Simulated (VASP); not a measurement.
# Cd3HgTe4 (P-4m2) in VASP: single point with PBE

Aim: the single point of Cd3HgTe4 with PBE.

All numbers are computed with VASP 6.6.1; they aren't measurements. Logs are shortened: lines on timing, memory, paths and dates and some standing lists are left out, and cuts for length are marked.

## 1. The cell of the first run

The structure is tetragonal, space group P-4m2 (No. 115). The conventional cell has a = 4.687 Å, b = 4.687 Å, c = 13.243 Å, α = 90.00°, β = 90.00°, γ = 90.00°. Within 3.8 Å of Cd (site symmetry 2mm) lie 4 Te at 2.87 Å. Cd (site symmetry -4m2) has 4 Te at 2.87 Å within 3.8 Å. Within 3.8 Å of Hg (site symmetry -4m2) lie 4 Te at 2.88 Å. Te (site symmetry 2mm) has 4 Cd at 2.87 Å within 3.8 Å. Te (site symmetry 2mm) has 2 Cd at 2.87 Å and 2 Hg at 2.88 Å within 3.8 Å.

## 2. Single point, PBE

Contents of INCAR:

```
PREC = Accurate ; ENCUT = 520
EDIFF = 1E-6 ; ISMEAR = 0
SIGMA = 0.01 ; LREAL = F
LASPH = T ; NELM = 100
ALGO = Normal ; ISIF = 2
LWAVE = F ; LCHARG = F
GGA = PE ; NBANDS = 46
```

Contents of KPOINTS:

```
Automatic mesh
0
Gamma
  8 8 4
```

Contents of POSCAR:

```
Cd3HgTe4
1.0
    4.6873542078      0.0000000000      0.0000000000
    0.0000000000      4.6873542078      0.0000000000
    0.0000000000      0.0000000000     13.2426432646
Cd Hg Te
3 1 4
Direct
    0.0000000000      0.0000000000      0.7504794542
    0.5000000000      0.5000000000      0.0000000000
    0.0000000000      0.0000000000      0.2495205458
    0.5000000000      0.5000000000      0.5000000000
    0.5000000000      0.0000000000      0.8752774785
    0.0000000000      0.5000000000      0.1247225215
    0.5000000000      0.0000000000      0.3739644273
    0.0000000000      0.5000000000      0.6260355727
```

Potentials or basis: VASP PAW PBE potentials, release 64 (Cd, Hg, Te).

Launch:

```console
cat potpaw_PBE.64/Cd/POTCAR potpaw_PBE.64/Hg/POTCAR potpaw_PBE.64/Te/POTCAR > POTCAR
mpirun -np 1 vasp_std > vasp.out
```

OUTCAR:

```text
PREC = Accurate
   ENCUT = 520
   EDIFF = 1E-6
   ISMEAR = 0
   LREAL = F
   LASPH = T
   NELM = 100
   ISIF = 2
   GGA = PE

 ion  position               nearest neighbor table
   1  0.000  0.000  0.750-   8 2.87   8 2.87   5 2.87   5 2.87
   2  0.500  0.500  0.000-   5 2.87   6 2.87   5 2.87   6 2.87
   3  0.000  0.000  0.250-   7 2.87   7 2.87   6 2.87   6 2.87
   4  0.500  0.500  0.500-   7 2.88   8 2.88   7 2.88   8 2.88
   5  0.500  0.000  0.875-   2 2.87   2 2.87   1 2.87   1 2.87
   6  0.000  0.500  0.125-   2 2.87   2 2.87   3 2.87   3 2.87
   7  0.500  0.000  0.374-   3 2.87   3 2.87   4 2.88   4 2.88
   8  0.000  0.500  0.626-   1 2.87   1 2.87   4 2.88   4 2.88

  LATTYP: Found a simple tetragonal cell.
 ALAT       =     4.6873542078
 C/A-ratio  =     2.8251850996

  Lattice vectors:

 A1 = (   4.6873542078,   0.0000000000,   0.0000000000)
 A2 = (   0.0000000000,   4.6873542078,   0.0000000000)
 A3 = (   0.0000000000,   0.0000000000,  13.2426432646)

Analysis of symmetry for initial positions (statically):
=====================================================================
 Subroutine PRICEL returns:
 Original cell was already a primitive cell.

 Routine SETGRP: Setting up the symmetry group for a
 simple tetragonal supercell.

 Subroutine GETGRP returns: Found  8 space group operations
 (whereof  8 operations were pure point group operations)
 out of a pool of 16 trial point group operations.

The static configuration has the point symmetry D_2d.

Analysis of symmetry for dynamics (positions and initial velocities):
=====================================================================
 Subroutine PRICEL returns:
 Original cell was already a primitive cell.

 Routine SETGRP: Setting up the symmetry group for a
 simple tetragonal supercell.

 Subroutine GETGRP returns: Found  8 space group operations
 (whereof  8 operations were pure point group operations)
 out of a pool of 16 trial point group operations.

The dynamic configuration has the point symmetry D_2d.

 Subroutine INISYM returns: Found  8 space group operations
 (whereof  8 operations are pure point group operations),
 and found     1 'primitive' translations

----------------------------------------------------------------------------------------
[... 103 lines left out ...]
   ENCUT  =  520.0 eV  38.22 Ry    6.18 a.u.   8.72  8.72 24.62*2*pi/ulx,y,z
   NELM   =    100;   NELMIN=  2; NELMDL= -5     # of ELM steps
   EDIFF  = 0.1E-05   stopping-criterion for ELM
   LREAL  =      F    real-space projection
   EDIFFG = 0.1E-04   stopping-criterion for IOM
   NSW    =      0    number of steps for IOM
   IBRION =     -1    ionic relax: 0-MD 1-quasi-New 2-CG
   NFREE  =      0    steps in history (QN), initial steepest desc. (CG)
   ISIF   =      2    stress and relaxation
   ISYM   =      2    0-nonsym 1-usesym 2-fastsym
   POTIM  = 0.5000    time-step for ionic-motion
   TEBEG  =    0.0;   TEEND  =   0.0 temperature during run
   PSTRESS=    0.0 pullay stress
   NELECT =      72.0000    total number of electrons
   NUPDOWN=      -1.0000    fix difference up-down
   EMIN   =  10.00;   EMAX   =-10.00  energy-range for DOS
   EFERMI =   0.00;   METHOD = LEGACY
   ISMEAR =     0;   SIGMA  =   0.01  broadening in eV -4-tet -1-fermi 0-gaus
   EFERMI_NEDOS =   21; number of points for ismear=-14 and -15
   IALGO  =     38    algorithm
   IMIX   =      4    mixing-type and parameters
     AMIX     =   0.40;   BMIX     =  1.00
     AMIX_MAG =   1.60;   BMIX_MAG =  1.00
  volume/ion in A,a.u.               =      36.37       245.44
  Fermi-wavevector in a.u.,A,eV,Ry     =   1.027801  1.942262 14.372845  1.056374
  Thomas-Fermi vector in A             =   2.161764
   LORBIT       =      0    0 simple, 1 ext, 2 COOP (PROOUT), +10 PAW based schemes
   GGA     = PE    functional components
   LHFCALC =     F    Hartree Fock is set to
   AEXX    =    0.0000 exact exchange contribution
   IVDW    =     0    specifies the selected vdW correction
   LEPSILON=     F    determine dielectric tensor
   LRPA    =     F    only Hartree local field effects (RPA)
 non-spin polarized calculation
 Gauss-broadening in eV      SIGMA  =   0.01
  energy-cutoff  :      520.00
  volume of cell :      290.96
 maximum number of plane-waves:      7881
 NGX is ok and might be reduce to    36

 number of electron      71.9999991 magnetization

 Free energy of the ion-electron system (eV)
  ---------------------------------------------------
  ext. energy  EPLUGINS =         0.00000000
  ---------------------------------------------------
  free energy    TOTEN  =       -18.07031622 eV

  energy without entropy =      -18.07031622  energy(sigma->0) =      -18.07031622

 E-fermi :   1.9619     XC(G=0):  -8.3216

 val. band max:        1.9201702327   @ k =   0.0000   0.0000   0.0000
 cond. band min:       2.0981486515   @ k =   0.0000   0.0000   0.0000
 fundamental gap:      0.1779784188
 Fermi energy:         1.9618803339

 k-point     1 :       0.0000    0.0000    0.0000
  band No.  band energies     occupation
      1      -9.0880      2.00000
      2      -8.8344      2.00000
      3      -8.8018      2.00000
      4      -8.5797      2.00000
      5      -6.2528      2.00000
      6      -6.2528      2.00000
[... 1165 lines left out ...]
     45       7.2880      0.00000
     46       7.3082      0.00000

 [... further k-points ...]
[... 5 lines left out ...]
  --------------------------------------------------------------------------------------
  -------------------------------------------------------------------------------------
  Total        0.1682724      0.1682724      0.1597760      0.0000000      0.0000000      0.0000000
  in kB        0.9266020      0.9266020      0.8798161      0.0000000      0.0000000      0.0000000
  external PRESSURE =       0.9110067 kB  Pullay stress =       0.0000000 kB

 VOLUME and BASIS-vectors are now :
 -----------------------------------------------------------------------------
  energy-cutoff  :      520.00
  volume of cell :      290.96
      direct lattice vectors                 reciprocal lattice vectors
     4.687354208  0.000000000  0.000000000     0.213339969  0.000000000  0.000000000
     0.000000000  4.687354208  0.000000000     0.000000000  0.213339969  0.000000000
     0.000000000  0.000000000 13.242643265     0.000000000  0.000000000  0.075513625

 POSITION                                       TOTAL-FORCE (eV/Angst)
 -----------------------------------------------------------------------------------
      0.00000      0.00000      9.93833        -0.000000      0.000000      0.001389
      2.34368      2.34368      0.00000        -0.000000     -0.000000      0.000000
      0.00000      0.00000      3.30431        -0.000000      0.000000     -0.001389
      2.34368      2.34368      6.62132        -0.000000      0.000000      0.000000
      2.34368      0.00000     11.59099         0.000000      0.000000     -0.000773
      0.00000      2.34368      1.65166        -0.000000      0.000000      0.000773
      2.34368      0.00000      4.95228        -0.000000      0.000000      0.001433
      0.00000      2.34368      8.29037        -0.000000      0.000000     -0.001433
 -----------------------------------------------------------------------------------
    total drift:                                0.000000      0.000000      0.000000

  FREE ENERGIE OF THE ION-ELECTRON SYSTEM (eV)
  ---------------------------------------------------
  free  energy   TOTEN  =       -18.0703162174 eV

  energy  without entropy=      -18.0703162174  energy(sigma->0) =      -18.07031622
```

OSZICAR:

```text
N       E                     dE             d eps       ncg     rms          rms(c)
DAV:   1     0.468404649685E+03    0.46840E+03   -0.31692E+04  4140   0.135E+03
DAV:   2     0.943505845813E+01   -0.45897E+03   -0.44555E+03  4584   0.316E+02
DAV:   3    -0.185195531069E+02   -0.27955E+02   -0.27772E+02  4840   0.767E+01
DAV:   4    -0.189668807848E+02   -0.44733E+00   -0.44698E+00  4972   0.849E+00
DAV:   5    -0.189729215373E+02   -0.60408E-02   -0.60406E-02  4818   0.109E+00    0.105E+01
DAV:   6    -0.181033673985E+02    0.86955E+00   -0.20008E+00  4424   0.102E+01    0.863E+00
DAV:   7    -0.180728911801E+02    0.30476E-01   -0.82910E-01  4500   0.335E+00    0.305E+00
DAV:   8    -0.180698269442E+02    0.30642E-02   -0.73228E-02  4464   0.199E+00    0.119E+00
DAV:   9    -0.180704695864E+02   -0.64264E-03   -0.84934E-03  4562   0.602E-01    0.375E-01
DAV:  10    -0.180701984112E+02    0.27118E-03   -0.17495E-03  4564   0.259E-01    0.130E-01
DAV:  11    -0.180702749230E+02   -0.76512E-04   -0.63446E-04  4524   0.132E-01    0.387E-02
DAV:  12    -0.180702934262E+02   -0.18503E-04   -0.47987E-05  4554   0.376E-02    0.254E-02
DAV:  13    -0.180703048437E+02   -0.11417E-04   -0.88011E-06  4110   0.131E-02    0.135E-02
DAV:  14    -0.180703156358E+02   -0.10792E-04   -0.16155E-05  4208   0.136E-02    0.385E-03
DAV:  15    -0.180703162174E+02   -0.58160E-06   -0.20181E-07  2946   0.228E-03
   1 F= -.18070316E+02 E0= -.18070316E+02  d E =-.122654E-11
```

stdout:

```text
POSCAR found type information on POSCAR CdHgTe
 POSCAR found :  3 types and       8 ions
 scaLAPACK will be used
 LDA part: xc-table for (Slater+PW92), standard interpolation
 POSCAR, INCAR and KPOINTS ok, starting setup
 FFT: planning ... GRIDC
 FFT: planning ... GRID_SOFT
 FFT: planning ... GRID
 WAVECAR not read
 entering main loop
```

It took 13 min on 1 thread of Intel Xeon 8481C, shared host; peak memory 0.7 GiB.

What came out:

* Free energy: -18.0703 eV
* Pressure: 0.1 GPa
* Band gap on the k mesh: 0.18 eV

Caveat: spin-orbit coupling is left out, which moves the levels of the heavy elements.
